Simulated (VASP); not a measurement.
Here is a VASP 6.6.1 calculation.

File INCAR:

```
SYSTEM = Ga3HN3
PREC     = Accurate       ! precision mode
ENCUT    = 520            ! plane-wave cutoff, eV
EDIFF    = 1E-6           ! SCF threshold, eV
ISMEAR   = 0              ! smearing method
SIGMA    = 0.05           ! smearing width, eV
LREAL    = .False.        ! projectors in reciprocal space
LASPH    = .True.         ! aspherical terms in the spheres
NELM     = 200            ! most SCF steps
ALGO     = Normal         ! electronic algorithm
ISIF     = 2              ! what is computed and relaxed
LWAVE    = .False.        ! write WAVECAR
LCHARG   = .True.         ! write CHGCAR
ISPIN    = 2              ! spin polarisation
MAGMOM   = 0 0 0 0 0 0 1  ! initial moments
LORBIT   = 11             ! projections on sites
LDIPOL   = .True.       
IDIPOL   = 3            
DIPOL    = 0.5 0.5 0.348
GGA      = PE             ! functional
LELF     = .True.         ! ELF
LVHAR    = .True.       
LVACPOTAV= .True.       
NBANDS   = 40             ! bands
GGA_COMPAT= .False.      
NELMDL   = -8
```

KPOINTS

```
regular mesh
0
Gamma
  8 8 1
  0 0 0
```

Contents of POSCAR:

```
Ga3HN3
1.0
    3.2165072845      0.0000000000      0.0000000000
    0.0000000000      3.2165072845      0.0000000000
    0.0000000000      0.0000000000     21.2198073008
N Ga H
3 3 1
Direct
    0.0000000000      0.5000000000      0.1885031256
    0.5000000000      0.0000000000      0.2956866679
    0.0000000000      0.5000000000      0.4029970648
    0.5000000000      0.5000000000      0.2420948967
    0.0000000000      0.0000000000      0.3470972837
    0.5000000000      0.5000000000      0.4580535140
    0.8750000000      0.8750000000      0.5014956444
```

Potentials or basis: VASP PAW PBE potentials, release 64 (N, Ga_d, H).

Run with:

```console
$ cat potpaw_PBE.64/N/POTCAR potpaw_PBE.64/Ga_d/POTCAR potpaw_PBE.64/H/POTCAR > POTCAR
$ mpirun -np 1 vasp_std > vasp.out
```

What does it give for the largest force?

2.256 eV/Å.

Predict the site moments.

N -0.03, -0.00, +0.00; Ga -0.00, +0.00, +0.01; H +0.00 μB.

Predict the net moment.

-0.02 μB per cell.

Forces on the atoms (eV/Å):
```
N    0.013 -0.059  1.521
N    0.033 -0.045  0.779
N    0.306 -0.525 -0.126
Ga   0.006  0.037 -2.255
Ga   0.096  0.109 -0.116
Ga   0.821  0.617  0.207
H   -1.274 -0.132 -0.011
```

The PBE single point behind this (7 atoms in its input) took 43 min (wall time) on one MPI rank of virtual AMD Turin. The host was shared with other jobs, which can slow a run.
